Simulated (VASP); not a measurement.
Wanted: the native input for a VASP 6.6.1 run.

| Property | Result |
| --- | --- |
| Task | single point |
| Functional | r2SCAN |
| Potentials or basis | VASP PAW PBE potentials, release 64 (La, O) |
| Cutoff | 520 eV |
| k mesh | 6 × 6 × 4 |
| Occupations | gaussian, width 0.01 eV |
| Spin | no spin polarisation |
| Dipole correction | no |
| Further INCAR settings | ALGO = Normal; EDIFF = 1e-07; NBANDS = 28 |

La2O3:

```
La O
1.0
     3.97406    0.00000    0.00000
    -1.98703    3.44163    0.00000
     0.00000    0.00000    6.18689
La O
2 3
Direct
  0.33333 0.66667 0.24616
  0.66667 0.33333 0.75384
  0.00000 0.00000 0.00000
  0.33333 0.66667 0.64611
  0.66667 0.33333 0.35389
```

One way to write it, as run:

POSCAR

```
La2O3
1.0
    3.9740568833      0.0000000000      0.0000000000
   -1.9870284416      3.4416342170      0.0000000000
    0.0000000000      0.0000000000      6.1868862536
La O
2 3
Direct
    0.3333333333      0.6666666667      0.2461581718
    0.6666666667      0.3333333333      0.7538418282
    0.0000000000      0.0000000000      0.0000000000
    0.3333333333      0.6666666667      0.6461107821
    0.6666666667      0.3333333333      0.3538892179
```

INCAR.step1

```
PREC     = Accurate       # precision mode
ENCUT    = 520            # plane-wave cutoff, eV
ISMEAR   = 0              # smearing method
SIGMA    = 0.01           # smearing width, eV
LREAL    = F              # projectors in reciprocal space
LASPH    = T              # aspherical terms in the spheres
NELM     = 60             # most SCF steps
NBANDS   = 28             # bands
GGA      = PE             # functional
ALGO     = Normal         # electronic algorithm
EDIFF    = 1E-4           # SCF threshold, eV
LWAVE    = T              # write WAVECAR
LCHARG   = F              # write CHGCAR
```

INCAR.step2

```
PREC     = Accurate       # precision mode
ENCUT    = 520            # plane-wave cutoff, eV
EDIFF    = 1E-7           # SCF threshold, eV
ISMEAR   = 0              # smearing method
SIGMA    = 0.01           # smearing width, eV
LREAL    = F              # projectors in reciprocal space
LASPH    = T              # aspherical terms in the spheres
NELM     = 60             # most SCF steps
ALGO     = Normal         # electronic algorithm
ISIF     = 2              # what is computed and relaxed
LWAVE    = F              # write WAVECAR
LCHARG   = T              # write CHGCAR
METAGGA  = R2SCAN         # meta-GGA
LMIXTAU  = T            
LELF     = T              # ELF
LVHAR    = T            
NBANDS   = 28             # bands
ISTART   = 1
```

KPOINTS

```
Automatic mesh
0
Gamma
  6 6 4
```

Potentials or basis: VASP PAW PBE potentials, release 64 (La, O).

Launch:

```bash
$ cat potpaw_PBE.64/La/POTCAR potpaw_PBE.64/O/POTCAR > POTCAR
$ cp INCAR.step1 INCAR
$ mpirun -np 1 vasp_std > vasp.out
$ cp INCAR.step2 INCAR
$ mpirun -np 1 vasp_std > vasp.out
```

Results of the run:

The pressure is -4.2 GPa, the largest force is 0.240 eV/Å and the band gap on the k mesh is 4.22 eV (least direct gap 4.37 eV).

Caveat: the cell stands under tension; the PAW data sets were made with another functional, which shifts forces and pressure a little; spin-orbit coupling is left out, which moves the levels of the heavy elements.

Wall time 4.7 min on 1 thread of Intel(R) Xeon(R) Platinum 8488C (Sapphire Rapids), with other jobs on the host, peak memory 0.24 GiB.
